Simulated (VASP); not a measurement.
# Nb3Si2O (P4/mmm) in VASP: single point with PBE

Aim: the single point of Nb3Si2O with PBE.

All numbers are computed with VASP 6.6.1; they aren't measurements. Logs are shortened: lines on timing, memory, paths and dates and some standing lists are left out, and cuts for length are marked.

### 1 The cell of the first run

Symmetry: P4/mmm, No. 123, tetragonal system. Conventional cell: a = 4.105 Å, b = 4.105 Å, c = 5.582 Å, α = 90.00°, β = 90.00°, γ = 90.00°. Nb (site symmetry mmm) has 2 O at 2.05 Å and 4 Si at 2.65 Å within 2.7 Å. Nb (site symmetry 4/mmm) has 2 O at 2.79 Å and 8 Si at 3.11 Å and 8 Nb at 3.46 Å within 3.7 Å. Within 3.2 Å of Si (site symmetry 4mm) lie 1 Si at 2.24 Å and 8 Nb at 2.65 to 3.11 Å. O (site symmetry 4/mmm) has 6 Nb at 2.05 to 2.79 Å within 2.8 Å.

### 2 Single point, PBE

Contents of INCAR:

```
PREC = Accurate
ENCUT = 600
EDIFF = 1E-6
ISMEAR = 0
SIGMA = 0.2
LREAL = F
LASPH = T
NELM = 120
ALGO = Normal
ISIF = 2
LWAVE = F
LCHARG = T
GGA = PE
LELF = T
LVHAR = T
NBANDS = 36
GGA_COMPAT = F
```

Contents of KPOINTS:

```
Automatic mesh
0
Gamma
  4 4 3
```

Contents of POSCAR:

```
Nb3Si2O
1.0
    4.1054347339      0.0000000000      0.0000000000
    0.0000000000      4.1054347339      0.0000000000
    0.0000000000      0.0000000000      5.5822252049
Nb Si O
3 2 1
Direct
    0.5000000000      0.0000000000      0.0000000000
    0.0000000000      0.5000000000      0.0000000000
    0.0000000000      0.0000000000      0.5000000000
    0.5000000000      0.5000000000      0.7007895820
    0.5000000000      0.5000000000      0.2992104180
    0.0000000000      0.0000000000      0.0000000000
```

Potentials or basis: VASP PAW PBE potentials, release 64 (Nb_sv, Si, O).

Started as:

```bash
> cat potpaw_PBE.64/Nb_sv/POTCAR potpaw_PBE.64/Si/POTCAR potpaw_PBE.64/O/POTCAR > POTCAR
> mpirun -np 1 vasp_std > vasp.out
```

OUTCAR:

```text
PREC = Accurate
   ENCUT = 600
   EDIFF = 1E-6
   ISMEAR = 0
   LREAL = F
   LASPH = T
   NELM = 120
   ISIF = 2
   GGA = PE

 ion  position               nearest neighbor table
   1  0.500  0.000  0.000-   6 2.05   6 2.05   4 2.65   4 2.65   5 2.65   5 2.65   2 2.90   2 2.90
                             2 2.90   2 2.90
   2  0.000  0.500  0.000-   6 2.05   6 2.05   4 2.65   5 2.65   4 2.65   5 2.65   1 2.90   1 2.90
                             1 2.90   1 2.90
   3  0.000  0.000  0.500-
   4  0.500  0.500  0.701-   5 2.24   2 2.65   1 2.65   1 2.65   2 2.65
   5  0.500  0.500  0.299-   4 2.24   2 2.65   1 2.65   1 2.65   2 2.65
   6  0.000  0.000  0.000-   1 2.05   2 2.05   2 2.05   1 2.05

  LATTYP: Found a simple tetragonal cell.
 ALAT       =     4.1054347339
 C/A-ratio  =     1.3597159781

  Lattice vectors:

 A1 = (   4.1054347339,   0.0000000000,   0.0000000000)
 A2 = (   0.0000000000,   4.1054347339,   0.0000000000)
 A3 = (   0.0000000000,   0.0000000000,   5.5822252049)

Analysis of symmetry for initial positions (statically):
=====================================================================
 Subroutine PRICEL returns:
 Original cell was already a primitive cell.

 Routine SETGRP: Setting up the symmetry group for a
 simple tetragonal supercell.

 Subroutine GETGRP returns: Found 16 space group operations
 (whereof 16 operations were pure point group operations)
 out of a pool of 16 trial point group operations.

The static configuration has the point symmetry D_4h.

Analysis of symmetry for dynamics (positions and initial velocities):
=====================================================================
 Subroutine PRICEL returns:
 Original cell was already a primitive cell.

 Routine SETGRP: Setting up the symmetry group for a
 simple tetragonal supercell.

 Subroutine GETGRP returns: Found 16 space group operations
 (whereof 16 operations were pure point group operations)
 out of a pool of 16 trial point group operations.

The dynamic configuration has the point symmetry D_4h.

 Subroutine INISYM returns: Found 16 space group operations
 (whereof 16 operations are pure point group operations),
 and found     1 'primitive' translations

----------------------------------------------------------------------------------------

                                     Primitive cell

  volume of cell :      94.0861

  direct lattice vectors                    reciprocal lattice vectors
     4.105434734  0.000000000  0.000000000     0.243579563  0.000000000  0.000000000
     0.000000000  4.105434734  0.000000000     0.000000000  0.243579563  0.000000000
     0.000000000  0.000000000  5.582225205     0.000000000  0.000000000  0.179140032

  length of vectors
     4.105434734  4.105434734  5.582225205     0.243579563  0.243579563  0.179140032

  position of ions in fractional coordinates (direct lattice)
     0.500000000  0.000000000  0.000000000
     0.000000000  0.500000000  0.000000000
     0.000000000  0.000000000  0.500000000
     0.500000000  0.500000000  0.700789582
     0.500000000  0.500000000  0.299210418
     0.000000000  0.000000000  0.000000000

  ion indices of the primitive-cell ions
   primitive index   ion index
                 1           1
                 2           2
                 3           3
                 4           4
                 5           5
                 6           6

----------------------------------------------------------------------------------------

 KPOINTS: Automatic mesh

Automatic generation of k-mesh.
 Grid dimensions read from file:
 generate k-points for:    4    4    3

 Generating k-lattice:

  Cartesian coordinates                     Fractional coordinates (reciprocal lattice)
     0.060894891  0.000000000  0.000000000     0.250000000  0.000000000  0.000000000
     0.000000000  0.060894891  0.000000000     0.000000000  0.250000000  0.000000000
     0.000000000  0.000000000  0.059713344     0.000000000  0.000000000  0.333333333

  Length of vectors
     0.060894891  0.060894891  0.059713344

  Shift w.r.t. Gamma in fractional coordinates (k-lattice)
     0.000000000  0.000000000  0.000000000

 Subroutine IBZKPT returns following result:
 ===========================================

 Found     12 irreducible k-points:

 Following reciprocal coordinates:
            Coordinates               Weight
  0.000000  0.000000  0.000000      1.000000
  0.250000  0.000000  0.000000      4.000000
  0.500000  0.000000  0.000000      2.000000
  0.250000  0.250000  0.000000      4.000000
  0.500000  0.250000  0.000000      4.000000
  0.500000  0.500000  0.000000      1.000000
  0.000000  0.000000  0.333333      2.000000
  0.250000  0.000000  0.333333      8.000000
  0.500000  0.000000  0.333333      4.000000
  0.250000  0.250000  0.333333      8.000000
  0.500000  0.250000  0.333333      8.000000
  0.500000  0.500000  0.333333      2.000000
   k-points           NKPTS =     12   k-points in BZ     NKDIM =     12   number of bands    NBANDS=     36
   number of dos      NEDOS =    301   number of ions     NIONS =      6
   total plane-waves  NPLWV =  62208
   dimension x,y,z NGX =    36 NGY =   36 NGZ =   48
   dimension x,y,z NGXF=    72 NGYF=   72 NGZF=   96
   ions per type =               3   2   1
   NGX,Y,Z   is equivalent  to a cutoff of  14.58, 14.58, 14.30 a.u.
   NGXF,Y,Z  is equivalent  to a cutoff of  29.16, 29.16, 28.59 a.u.
 SYSTEM =  unknown system
   PREC   = accura    normal or accurate (medium, high low for compatibility)
   ISTART =      0    job   : 0-new  1-cont  2-samecut
   ICHARG =      2    charge: 1-file 2-atom 10-const
   ISPIN  =      1    spin polarized calculation?
   LNONCOLLINEAR =      F non collinear calculations
   LSORBIT =      F    spin-orbit coupling
   LASPH  =      T    aspherical Exc in radial PAW
   ENCUT  =  600.0 eV  44.10 Ry    6.64 a.u.   8.20  8.20 11.15*2*pi/ulx,y,z
   NELM   =    120;   NELMIN=  2; NELMDL= -5     # of ELM steps
   EDIFF  = 0.1E-05   stopping-criterion for ELM
   LREAL  =      F    real-space projection
   EDIFFG = 0.1E-04   stopping-criterion for IOM
   NSW    =      0    number of steps for IOM
   IBRION =     -1    ionic relax: 0-MD 1-quasi-New 2-CG
   NFREE  =      0    steps in history (QN), initial steepest desc. (CG)
   ISIF   =      2    stress and relaxation
   ISYM   =      2    0-nonsym 1-usesym 2-fastsym
   POTIM  = 0.5000    time-step for ionic-motion
   TEBEG  =    0.0;   TEEND  =   0.0 temperature during run
   PSTRESS=    0.0 pullay stress
   NELECT =      53.0000    total number of electrons
   NUPDOWN=      -1.0000    fix difference up-down
   EMIN   =  10.00;   EMAX   =-10.00  energy-range for DOS
   EFERMI =   0.00;   METHOD = LEGACY
   ISMEAR =     0;   SIGMA  =   0.20  broadening in eV -4-tet -1-fermi 0-gaus
   EFERMI_NEDOS =   21; number of points for ismear=-14 and -15
   IALGO  =     38    algorithm
   IMIX   =      4    mixing-type and parameters
     AMIX     =   0.40;   BMIX     =  1.00
     AMIX_MAG =   1.60;   BMIX_MAG =  1.00
  volume/ion in A,a.u.               =      15.68       105.82
  Fermi-wavevector in a.u.,A,eV,Ry     =   1.352046  2.554997 24.871848  1.828029
  Thomas-Fermi vector in A             =   2.479418
   LORBIT       =      0    0 simple, 1 ext, 2 COOP (PROOUT), +10 PAW based schemes
   GGA     = PE    functional components
   LHFCALC =     F    Hartree Fock is set to
   AEXX    =    0.0000 exact exchange contribution
   IVDW    =     0    specifies the selected vdW correction
   LEPSILON=     F    determine dielectric tensor
   LRPA    =     F    only Hartree local field effects (RPA)
 non-spin polarized calculation
 Gauss-broadening in eV      SIGMA  =   0.20
  energy-cutoff  :      600.00
  volume of cell :       94.09
 maximum number of plane-waves:      3163
 NGX is ok and might be reduce to    36

 number of electron      52.9999995 magnetization

 Free energy of the ion-electron system (eV)
  ---------------------------------------------------
  ext. energy  EPLUGINS =         0.00000000
  ---------------------------------------------------
  free energy    TOTEN  =       -49.44683097 eV

  energy without entropy =      -49.36013290  energy(sigma->0) =      -49.40348194

 E-fermi :  10.4954     XC(G=0): -11.7372

 val. band max:       10.4940098900   @ k =   0.0000   0.0000   0.0000
 cond. band min:      10.6707076186   @ k =   0.2500   0.2500   0.3333
 fundamental gap:      0.1766977286
 Fermi energy:        10.4954151594

 k-point     1 :       0.0000    0.0000    0.0000
  band No.  band energies     occupation
      1     -45.3544      2.00000
      2     -44.9705      2.00000
      3     -44.7742      2.00000
      4     -21.5327      2.00000
      5     -21.5327      2.00000
      6     -21.4652      2.00000
[... 28 lines left out ...]
     35      13.6563      0.00000
     36      15.5549      0.00000

 k-point     2 :       0.2500    0.0000    0.0000
  band No.  band energies     occupation
      1     -45.3539      2.00000
      2     -44.9414      2.00000
      3     -44.8026      2.00000
      4     -21.5238      2.00000
      5     -21.4525      2.00000
      6     -21.4487      2.00000
[... 28 lines left out ...]
     35      13.9367      0.00000
     36      14.8243      0.00000

 k-point     3 :       0.5000    0.0000    0.0000
  band No.  band energies     occupation
      1     -45.3533      2.00000
      2     -44.8722      2.00000
      3     -44.8710      2.00000
      4     -21.5050      2.00000
      5     -21.4316      2.00000
      6     -21.3714      2.00000
[... 28 lines left out ...]
     35      13.3870      0.00000
     36      14.2432      0.00000

 k-point     4 :       0.2500    0.2500    0.0000
  band No.  band energies     occupation
      1     -45.3534      2.00000
      2     -44.9204      2.00000
      3     -44.8222      2.00000
      4     -21.8123      2.00000
      5     -21.4347      2.00000
      6     -21.3530      2.00000
[... 28 lines left out ...]
     35      14.3842      0.00000
     36      14.8348      0.00000

 k-point     5 :       0.5000    0.2500    0.0000
  band No.  band energies     occupation
      1     -45.3529      2.00000
      2     -44.8709      2.00000
      3     -44.8703      2.00000
      4     -21.9483      2.00000
      5     -21.4202      2.00000
      6     -21.3606      2.00000
[... 28 lines left out ...]
     35      13.5954      0.00000
     36      13.7321      0.00000

 k-point     6 :       0.5000    0.5000    0.0000
  band No.  band energies     occupation
      1     -45.3524      2.00000
      2     -44.8696      2.00000
      3     -44.8696      2.00000
      4     -22.1730      2.00000
      5     -21.4084      2.00000
      6     -21.3583      2.00000
[... 28 lines left out ...]
     35      13.7413      0.00000
     36      13.8187      0.00000

 k-point     7 :       0.0000    0.0000    0.3333
  band No.  band energies     occupation
      1     -45.3540      2.00000
      2     -44.9709      2.00000
      3     -44.7742      2.00000
      4     -21.5247      2.00000
      5     -21.5247      2.00000
      6     -21.4290      2.00000
[... 28 lines left out ...]
     35      13.1245      0.00000
     36      14.2149      0.00000

 k-point     8 :       0.2500    0.0000    0.3333
  band No.  band energies     occupation
      1     -45.3536      2.00000
      2     -44.9417      2.00000
      3     -44.8026      2.00000
      4     -21.5482      2.00000
      5     -21.4400      2.00000
      6     -21.3939      2.00000
[... 28 lines left out ...]
     35      13.9246      0.00000
     36      14.0134      0.00000

 k-point     9 :       0.5000    0.0000    0.3333
  band No.  band energies     occupation
      1     -45.3532      2.00000
      2     -44.8724      2.00000
      3     -44.8710      2.00000
      4     -21.5634      2.00000
      5     -21.3749      2.00000
      6     -21.3573      2.00000
[... 28 lines left out ...]
     35      13.8705      0.00000
     36      13.8751      0.00000

 k-point    10 :       0.2500    0.2500    0.3333
  band No.  band energies     occupation
      1     -45.3532      2.00000
      2     -44.9206      2.00000
      3     -44.8222      2.00000
      4     -21.8288      2.00000
      5     -21.4005      2.00000
      6     -21.3562      2.00000
[... 28 lines left out ...]
     35      13.5892      0.00000
     36      14.7696      0.00000

 k-point    11 :       0.5000    0.2500    0.3333
  band No.  band energies     occupation
      1     -45.3528      2.00000
      2     -44.8710      2.00000
      3     -44.8703      2.00000
      4     -21.9680      2.00000
      5     -21.3915      2.00000
      6     -21.3730      2.00000
[... 28 lines left out ...]
     35      13.4297      0.00000
     36      14.1972      0.00000

 k-point    12 :       0.5000    0.5000    0.3333
  band No.  band energies     occupation
      1     -45.3524      2.00000
      2     -44.8696      2.00000
      3     -44.8696      2.00000
      4     -22.1912      2.00000
      5     -21.3884      2.00000
      6     -21.3710      2.00000
[... 28 lines left out ...]
     35      13.3463      0.00000
     36      14.6357      0.00000

------------------------ aborting loop because EDIFF is reached ----------------------------------------

  FORCE on cell =-STRESS in cart. coord.  units (eV):
  Direction    XX          YY          ZZ          XY          YZ          ZX
  --------------------------------------------------------------------------------------
  -------------------------------------------------------------------------------------
  Total       -0.2054258     -0.2054258     -0.1797693      0.0000000      0.0000000     -0.0000000
  in kB       -3.4981627     -3.4981627     -3.0612609      0.0000000      0.0000000     -0.0000000
  external PRESSURE =      -3.3525288 kB  Pullay stress =       0.0000000 kB

 VOLUME and BASIS-vectors are now :
 -----------------------------------------------------------------------------
  energy-cutoff  :      600.00
  volume of cell :       94.09
      direct lattice vectors                 reciprocal lattice vectors
     4.105434734  0.000000000  0.000000000     0.243579563  0.000000000  0.000000000
     0.000000000  4.105434734  0.000000000     0.000000000  0.243579563  0.000000000
     0.000000000  0.000000000  5.582225205     0.000000000  0.000000000  0.179140032

 POSITION                                       TOTAL-FORCE (eV/Angst)
 -----------------------------------------------------------------------------------
      2.05272      0.00000      0.00000        -0.000000     -0.000000      0.000000
      0.00000      2.05272      0.00000        -0.000000     -0.000000      0.000000
      0.00000      0.00000      2.79111        -0.000000     -0.000000      0.000000
      2.05272      2.05272      3.91197         0.000000      0.000000     -0.013978
      2.05272      2.05272      1.67026        -0.000000      0.000000      0.013978
      0.00000      0.00000      0.00000        -0.000000     -0.000000      0.000000
 -----------------------------------------------------------------------------------
    total drift:                                0.000000     -0.000000     -0.000000

  FREE ENERGIE OF THE ION-ELECTRON SYSTEM (eV)
  ---------------------------------------------------
  free  energy   TOTEN  =       -49.4468309717 eV

  energy  without entropy=      -49.3601329033  energy(sigma->0) =      -49.40348194
```

Run time: 87 s. Hardware: 1 thread of Intel Xeon 8481C, shared host; peak memory 0.25 GiB.

What came out:

```
Free energy            : -49.4468 eV
Pressure               : -0.3 GPa
Largest force          : 0.014 eV/Å
Band gap on the k mesh : zero (an odd number of electrons rules out a gap without spin polarisation)
```

Forces on the atoms (eV/Å):
```
Nb   0.000  0.000  0.000
Nb   0.000  0.000  0.000
Nb   0.000  0.000  0.000
Si   0.000  0.000 -0.014
Si   0.000  0.000  0.014
O    0.000  0.000  0.000
```

Levels at points of the mesh, in eV from the Fermi level:
| k point | band 23 | band 24 | band 25 | band 26 | band 27 | band 28 | band 29 | band 30 | band 31 | band 32 |
| --- | --- | --- | --- | --- | --- | --- | --- | --- | --- | --- |
| (0.00, 0.00, 0.00) | -2.45 | -1.97 | -1.40 | -1.40 | 0.00 | 0.21 | 0.21 | 0.97 | 1.73 | 1.85 |
| (0.50, 0.00, 0.00) | -1.92 | -0.73 | -0.70 | -0.66 | -0.57 | -0.37 | -0.11 | 0.90 | 0.93 | 1.82 |
| (0.50, 0.50, 0.00) | -2.52 | -1.46 | -1.46 | -0.38 | 0.86 | 0.92 | 1.04 | 1.43 | 1.48 | 1.99 |

Caveat: the k points lie up to 0.38 Å⁻¹ apart, too coarse for converged energies and pressures of a metal; an odd number of electrons without spin polarisation forces a metal; a magnetic or distorted state may lie lower.

The gap in the log of VASP goes by the Fermi energy; the results here count the filled bands.